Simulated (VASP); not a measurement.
A run of VASP 6.6.1 is set up as follows.

INCAR

```
SYSTEM = B
PREC = Accurate ; ENCUT = 520
EDIFF = 1E-7 ; ISMEAR = 0
SIGMA = 0.1 ; LREAL = .False.
LASPH = .True. ; NELM = 80
ALGO = Normal ; ISIF = 2
LWAVE = .False. ; LCHARG = .False.
NBANDS = 14
```

The input KPOINTS:

```
regular mesh
0
Gamma
  8 8 4
  0 0 0
```

POSCAR

```
B
1.0
    1.2996625387     -2.2498361641      0.0000000000
    1.2996625387      2.2498361641      0.0000000000
    0.0000000000      0.0000000000      7.1588367750
B
4
Direct
    0.0833017589      0.9166982411      0.7500092796
    0.5833017589      0.4166982411      0.2499907204
    0.9166982411      0.0833017589      0.2499907204
    0.4166982411      0.5833017589      0.7500092796
```

Potentials or basis: VASP PAW LDA potentials, release 64 (B).

Command:

```sh
$ cat potpaw_LDA.64/B/POTCAR > POTCAR
$ mpirun -np 1 vasp_std > vasp.out
```

Problem. Predict the pressure.

Solution. 49.1 GPa.

Problem. Predict the band gap on the k mesh.

Solution. Zero (bands 6 and 7 overlap by 3.62 eV).

Problem. What does it give for the largest force?

Solution. 0.013 eV/Å.

Forces in eV/Å, atoms in the order of the input:
```
B    0.000  0.013  0.000
B    0.000  0.013  0.000
B    0.000 -0.013  0.000
B    0.000 -0.013  0.000
```

Caveat: the stress differs along the axes, from -2 to 75 GPa.

Time and hardware: the LDA single point behind this (4 atoms in its input) took 18 s on one MPI rank of Intel Xeon 6975P-C (Granite Rapids). The host was shared with other jobs, which can slow a run.
